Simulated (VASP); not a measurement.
# SiC in VASP: single point with PBE+D3(BJ)

Aim: the single point of SiC with PBE+D3(BJ).

All numbers are computed with VASP 6.6.1; they aren't measurements. Logs are shortened: lines on timing, memory, paths and dates and some standing lists are left out, and cuts for length are marked.

**1. The cell of the first run**

The cell holds a slab with vacuum, 2 atoms: a = 3.149 Å, b = 3.149 Å, c = 18.200 Å, α = 90.00°, β = 90.00°, γ = 120.00°.

**2. Single point, PBE+D3(BJ)**

INCAR reads:

```
ALGO = Normal
DIPOL = 0.5 0.5 0.608
EDIFF = 1E-6
ENCUT = 520
GGA = PE
GGA_COMPAT = False
IDIPOL = 3
ISIF = 2
ISMEAR = 0
IVDW = 12
LASPH = True
LCHARG = False
LDIPOL = True
LREAL = False
LWAVE = False
NBANDS = 11
NELM = 120
NELMDL = -8
PREC = Accurate
SIGMA = 0.04
```

KPOINTS reads:

```
k-points
0
Gamma
  12 12 1
```

POSCAR reads:

```
SiC
1.0
    3.1488881738      0.0000000000      0.0000000000
   -1.5744440869      2.7270171522      0.0000000000
    0.0000000000      0.0000000000     18.2000000000
Si C
1 1
Direct
    0.3333333333      0.6666666667      0.6082126845
    0.6666666667      0.3333333333      0.6085074032
```

Potentials or basis: VASP PAW PBE potentials, release 64 (Si, C).

Command:

```sh
cat potpaw_PBE.64/Si/POTCAR potpaw_PBE.64/C/POTCAR > POTCAR
mpirun -np 1 vasp_std > vasp.out
```

OUTCAR:

```text
EDIFF = 1E-6
   ENCUT = 520
   GGA = PE
   ISIF = 2
   ISMEAR = 0
   IVDW = 12
   LASPH = True
   LREAL = False
   NELM = 120
   NELMDL = -8
   PREC = Accurate
 IVDW          = 12

 ion  position               nearest neighbor table
   1  0.333  0.667  0.608-   2 1.82   2 1.82   2 1.82
   2  0.667  0.333  0.609-   1 1.82   1 1.82   1 1.82

  LATTYP: Found a hexagonal cell.
 ALAT       =     3.1488881738
 C/A-ratio  =     5.7798178263

  Lattice vectors:

 A1 = (   3.1488881738,   0.0000000000,   0.0000000000)
 A2 = (  -1.5744440869,   2.7270171522,   0.0000000000)
 A3 = (   0.0000000000,   0.0000000000,  18.2000000000)

Analysis of symmetry for initial positions (statically):
=====================================================================
 Subroutine PRICEL returns:
 Original cell was already a primitive cell.

 Routine SETGRP: Setting up the symmetry group for a
 hexagonal supercell.

 Subroutine GETGRP returns: Found  6 space group operations
 (whereof  6 operations were pure point group operations)
 out of a pool of 24 trial point group operations.

The static configuration has the point symmetry C_3v.

Analysis of symmetry for dynamics (positions and initial velocities):
=====================================================================
 Subroutine PRICEL returns:
 Original cell was already a primitive cell.

 Routine SETGRP: Setting up the symmetry group for a
 hexagonal supercell.

 Subroutine GETGRP returns: Found  6 space group operations
 (whereof  6 operations were pure point group operations)
 out of a pool of 24 trial point group operations.

The dynamic configuration has the point symmetry C_3v.

 Subroutine INISYM returns: Found  6 space group operations
 (whereof  6 operations are pure point group operations),
 and found     1 'primitive' translations

----------------------------------------------------------------------------------------

                                     Primitive cell

  volume of cell :     156.2847

  direct lattice vectors                    reciprocal lattice vectors
     3.148888174  0.000000000  0.000000000     0.317572408  0.183350515  0.000000000
    -1.574444087  2.727017152  0.000000000     0.000000000  0.366701031  0.000000000
     0.000000000  0.000000000 18.200000000     0.000000000  0.000000000  0.054945055

  length of vectors
     3.148888174  3.148888174 18.200000000     0.366701031  0.366701031  0.054945055

  position of ions in fractional coordinates (direct lattice)
     0.333333333  0.666666667  0.608212685
     0.666666667  0.333333333  0.608507403

  ion indices of the primitive-cell ions
   primitive index   ion index
                 1           1
                 2           2

----------------------------------------------------------------------------------------

 KPOINTS: k-points

Automatic generation of k-mesh.
 Grid dimensions read from file:
 generate k-points for:   12   12    1

 Generating k-lattice:

  Cartesian coordinates                     Fractional coordinates (reciprocal lattice)
     0.026464367  0.015279210  0.000000000     0.083333333  0.000000000  0.000000000
     0.000000000  0.030558419  0.000000000     0.000000000  0.083333333  0.000000000
     0.000000000  0.000000000  0.054945055     0.000000000  0.000000000  1.000000000

  Length of vectors
     0.030558419  0.030558419  0.054945055

  Shift w.r.t. Gamma in fractional coordinates (k-lattice)
     0.000000000  0.000000000  0.000000000

 Subroutine IBZKPT returns following result:
 ===========================================

 Found     19 irreducible k-points:

 Following reciprocal coordinates:
            Coordinates               Weight
  0.000000  0.000000  0.000000      1.000000
  0.083333  0.000000  0.000000      6.000000
  0.166667  0.000000  0.000000      6.000000
  0.250000  0.000000  0.000000      6.000000
  0.333333  0.000000  0.000000      6.000000
  0.416667  0.000000  0.000000      6.000000
[... 11 lines left out ...]
  0.333333  0.250000  0.000000     12.000000
  0.333333  0.333333  0.000000      2.000000
   k-points           NKPTS =     19   k-points in BZ     NKDIM =     19   number of bands    NBANDS=     11
   number of dos      NEDOS =    301   number of ions     NIONS =      2
   total plane-waves  NPLWV =  80640
   dimension x,y,z NGX =    24 NGY =   24 NGZ =  140
   dimension x,y,z NGXF=    48 NGYF=   48 NGZF=  280
   ions per type =               1   1
   NGX,Y,Z   is equivalent  to a cutoff of  12.67, 12.67, 12.79 a.u.
   NGXF,Y,Z  is equivalent  to a cutoff of  25.34, 25.34, 25.58 a.u.
 SYSTEM =  unknown system
   PREC   = accura    normal or accurate (medium, high low for compatibility)
   ISTART =      0    job   : 0-new  1-cont  2-samecut
   ICHARG =      2    charge: 1-file 2-atom 10-const
   ISPIN  =      1    spin polarized calculation?
   LNONCOLLINEAR =      F non collinear calculations
   LSORBIT =      F    spin-orbit coupling
   LASPH  =      T    aspherical Exc in radial PAW
   ENCUT  =  520.0 eV  38.22 Ry    6.18 a.u.   5.85  5.85 33.84*2*pi/ulx,y,z
   NELM   =    120;   NELMIN=  2; NELMDL= -8     # of ELM steps
   EDIFF  = 0.1E-05   stopping-criterion for ELM
   LREAL  =      F    real-space projection
   EDIFFG = 0.1E-04   stopping-criterion for IOM
   NSW    =      0    number of steps for IOM
   IBRION =     -1    ionic relax: 0-MD 1-quasi-New 2-CG
   NFREE  =      0    steps in history (QN), initial steepest desc. (CG)
   ISIF   =      2    stress and relaxation
   ISYM   =      2    0-nonsym 1-usesym 2-fastsym
   POTIM  = 0.5000    time-step for ionic-motion
   TEBEG  =    0.0;   TEEND  =   0.0 temperature during run
   PSTRESS=    0.0 pullay stress
   NELECT =       8.0000    total number of electrons
   NUPDOWN=      -1.0000    fix difference up-down
   EMIN   =  10.00;   EMAX   =-10.00  energy-range for DOS
   EFERMI =   0.00;   METHOD = LEGACY
   ISMEAR =     0;   SIGMA  =   0.04  broadening in eV -4-tet -1-fermi 0-gaus
   EFERMI_NEDOS =   21; number of points for ismear=-14 and -15
   IALGO  =     38    algorithm
   IMIX   =      4    mixing-type and parameters
     AMIX     =   0.40;   BMIX     =  1.00
     AMIX_MAG =   1.60;   BMIX_MAG =  1.00
  volume/ion in A,a.u.               =      78.14       527.33
  Fermi-wavevector in a.u.,A,eV,Ry     =   0.607854  1.148678  5.027170  0.369487
  Thomas-Fermi vector in A             =   1.662469
   LORBIT       =      0    0 simple, 1 ext, 2 COOP (PROOUT), +10 PAW based schemes
   GGA     = PE    functional components
   LHFCALC =     F    Hartree Fock is set to
   AEXX    =    0.0000 exact exchange contribution
   IVDW    =    12    specifies the selected vdW correction
   LEPSILON=     F    determine dielectric tensor
   LRPA    =     F    only Hartree local field effects (RPA)
 non-spin polarized calculation
 Gauss-broadening in eV      SIGMA  =   0.04
  energy-cutoff  :      520.00
  volume of cell :      156.28
 maximum number of plane-waves:      4230
 NGX is ok and might be reduce to    24
   NGX = 11   NGY = 11   NGZ = 67

 dipolmoment           0.000000      0.000000     -0.000000 electrons x Angstroem

 number of electron       8.0000001 magnetization

 dipolmoment           0.000000      0.000000      0.001205 electrons x Angstroem

 Free energy of the ion-electron system (eV)
  ---------------------------------------------------
  ext. energy  EPLUGINS =         0.00000000
  ---------------------------------------------------
  free energy    TOTEN  =       -14.02046789 eV

  energy without entropy =      -14.02046789  energy(sigma->0) =      -14.02046789

 E-fermi :  -3.0721     XC(G=0):  -2.3741

 val. band max:       -3.2725435475   @ k =   0.3333   0.3333   0.0000
 cond. band min:      -0.8826996794   @ k =   0.3333   0.3333   0.0000
 fundamental gap:      2.3898438681
 Fermi energy:        -3.0720645927

 k-point     1 :       0.0000    0.0000    0.0000
  band No.  band energies     occupation
      1     -16.7603      2.00000
      2      -6.8995      2.00000
      3      -4.6755      2.00000
      4      -4.6755      2.00000
      5      -0.3101      0.00000
      6       1.4870      0.00000
      7       1.7709      0.00000
      8       2.5156      0.00000
      9       3.1193      0.00000
     10       3.8683      0.00000
     11       3.8683      0.00000

 k-point     2 :       0.0833    0.0000    0.0000
  band No.  band energies     occupation
      1     -16.6505      2.00000
      2      -6.7844      2.00000
      3      -5.1824      2.00000
      4      -4.8077      2.00000
      5      -0.1042      0.00000
      6       1.6092      0.00000
      7       1.9261      0.00000
      8       2.6822      0.00000
      9       3.2180      0.00000
     10       3.6404      0.00000
     11       4.2181      0.00000

 k-point     3 :       0.1667    0.0000    0.0000
  band No.  band energies     occupation
      1     -16.3249      2.00000
      2      -6.4427      2.00000
      3      -6.3776      2.00000
      4      -5.1349      2.00000
      5       0.3338      0.00000
      6       1.9396      0.00000
      7       2.2570      0.00000
      8       2.7135      0.00000
      9       3.3757      0.00000
     10       3.7134      0.00000
     11       4.5265      0.00000
[... 197 lines left out ...]
 k-point    18 :       0.3333    0.2500    0.0000
  band No.  band energies     occupation
      1     -13.5993      2.00000
      2     -10.5375      2.00000
      3      -8.3568      2.00000
      4      -3.5336      2.00000
      5      -0.6986      0.00000
      6       3.1682      0.00000
      7       3.9572      0.00000
      8       4.8507      0.00000
      9       6.5589      0.00000
     10       6.8481      0.00000
     11       7.2293      0.00000

 k-point    19 :       0.3333    0.3333    0.0000
  band No.  band energies     occupation
      1     -13.3805      2.00000
      2     -10.5580      2.00000
      3      -8.7950      2.00000
      4      -3.2725      2.00000
      5      -0.8827      0.00000
      6       3.5791      0.00000
      7       3.6542      0.00000
      8       5.2863      0.00000
      9       7.0418      0.00000
     10       7.9626      0.00000
     11       8.0569      0.00000

------------------------ aborting loop because EDIFF is reached ----------------------------------------

 vacuum level on the upper side and lower side of the slab       (xc-potential included)        -0.179        -0.205

 Edisp (eV)   -0.23813

 E8    (eV) :    -0.0946

  FORCE on cell =-STRESS in cart. coord.  units (eV):
  Direction    XX          YY          ZZ          XY          YZ          ZX
  --------------------------------------------------------------------------------------
  -------------------------------------------------------------------------------------
  Total      -2.05880    -2.05880    -0.00702     0.00000    -0.00000     0.00000
  in kB     -21.10608   -21.10608    -0.07192     0.00000    -0.00000     0.00000
  external pressure =      -14.09 kB  Pullay stress =        0.00 kB

 VOLUME and BASIS-vectors are now :
 -----------------------------------------------------------------------------
  energy-cutoff  :      520.00
  volume of cell :      156.28
      direct lattice vectors                 reciprocal lattice vectors
     3.148888174  0.000000000  0.000000000     0.317572408  0.183350515  0.000000000
    -1.574444087  2.727017152  0.000000000     0.000000000  0.366701031  0.000000000
     0.000000000  0.000000000 18.200000000     0.000000000  0.000000000  0.054945055

 POSITION                                       TOTAL-FORCE (eV/Angst)
 -----------------------------------------------------------------------------------
     -0.00000      1.81801     11.06947        -0.000000      0.000000      0.031234
      1.57444      0.90901     11.07483         0.000000     -0.000000     -0.031234
 -----------------------------------------------------------------------------------
    total drift:                               -0.000000      0.000000      0.000051

  FREE ENERGIE OF THE ION-ELECTRON SYSTEM (eV)
  ---------------------------------------------------
  free  energy   TOTEN  =       -14.2585960195 eV

  energy  without entropy=      -14.2585960195  energy(sigma->0) =      -14.25859602

 vacuum level on the upper side and lower side of the slab         1.675         1.648
```

Run time: 37 s. Hardware: 1 thread of Intel Xeon Platinum 8259CL at 2.50GHz (Skylake/Cascade Lake), shared host; peak memory 0.28 GiB.

Results:

```
Free energy                : -14.2586 eV
Largest force              : 0.031 eV/Å
Band gap on the k mesh     : 2.39 eV
Dispersion energy per atom : -0.119 eV
```

Forces in eV/Å, atoms in the order of the input:
```
Si   0.000  0.000  0.031
C    0.000  0.000 -0.031
```

Levels at points of the mesh, in eV from the valence-band top:
| k point | band 1 | band 2 | band 3 | band 4 | band 5 | band 6 | band 7 | band 8 | band 9 |
| --- | --- | --- | --- | --- | --- | --- | --- | --- | --- |
| (0.00, 0.00, 0.00) | -13.49 | -3.63 | -1.40 | -1.40 | 2.96 | 4.76 | 5.04 | 5.79 | 6.39 |
| (0.50, 0.00, 0.00) | -10.68 | -7.80 | -2.89 | -0.68 | 2.44 | 3.55 | 7.84 | 8.98 | 9.25 |
